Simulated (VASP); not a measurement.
Wanted: the native input for a VASP 6.6.1 run.

* Task: relaxation of cell and atoms
* Functional: PBE
* Potentials or basis: VASP PAW PBE potentials, release 64 (Ho_3, O), 4f in core
* Cutoff: 600 eV
* k mesh: 4 × 4 × 6
* Occupations: gaussian, width 0.2 eV
* Spin: no spin polarisation
* Dipole correction: no
* Mended: yes
* Further INCAR settings: ALGO = Normal; EDIFF = 1e-07; IBRION = 2; EDIFFG = -0.08; NSW = 36; ISIF = 3

The structure of Ho2O lies in POSCAR:

```
Ho2O
1.0
    4.5066086600      0.0000000000      0.0000000000
    0.0000000000      4.5066086600      0.0000000000
    0.0000000000      0.0000000000      3.0829598800
Ho O
2 1
Direct
    0.0000000000      0.5000000000      0.0000000000
    0.5000000000      0.0000000000      0.0000000000
    0.5000000000      0.5000000000      0.5000000000
```

The cell was built from a structure type or drawn by symmetry, and may not be a known phase.

These files were run (other wordings do the same):

INCAR

```
PREC     = Accurate       # precision mode
ENCUT    = 600            # plane-wave cutoff, eV
EDIFF    = 1E-7           # SCF threshold, eV
ISMEAR   = 0              # smearing method
SIGMA    = 0.2            # smearing width, eV
LREAL    = False          # projectors in reciprocal space
LASPH    = True           # aspherical terms in the spheres
NELM     = 200            # most SCF steps
ALGO     = Normal         # electronic algorithm
ISIF     = 3              # what is computed and relaxed
LWAVE    = False          # write WAVECAR
LCHARG   = False          # write CHGCAR
GGA      = PE             # functional
IBRION   = 2              # ionic algorithm
NSW      = 36             # ionic steps
EDIFFG   = -0.08          # ionic threshold
GGA_COMPAT= False        
NELMIN   = 4            
LMAXMIX  = 6              # l up to which the mixer works
```

KPOINTS

```
Automatic mesh
0
Gamma
  4 4 6
```

Potentials or basis: VASP PAW PBE potentials, release 64 (Ho_3, O), 4f in core.

The run is started by

```sh
$ cat potpaw_PBE.64/Ho_3/POTCAR potpaw_PBE.64/O/POTCAR > POTCAR
$ mpirun -np 1 vasp_std > vasp.out
```

Results of the run:

| Quantity | Value |
| --- | --- |
| Relaxed volume | 18.14 Å³/atom |
| Relaxed cell | a = 4.253 Å, b = 4.253 Å, c = 3.008 Å, α = 90.00°, β = 90.00°, γ = 90.00° |
| Space group after relaxing (to 0.1 Å) | P4/mmm (No. 123) |
| Energy gained by relaxing | 81.8 meV/atom |
| Ionic steps | 4 |
| Pressure after relaxing | -0.1 GPa |
| Band gap on the k mesh | zero (bands 12 and 13 overlap by 2.13 eV) |

Caveat: spin-orbit coupling is left out, which moves the levels of the heavy elements; the 4f electrons are frozen in the core, so they carry no moment and show no levels; the run has no spin polarisation.

It took 120 s on 1 thread of Intel(R) Xeon(R) Platinum 8488C (Sapphire Rapids) (shared host), peak memory 0.21 GiB.
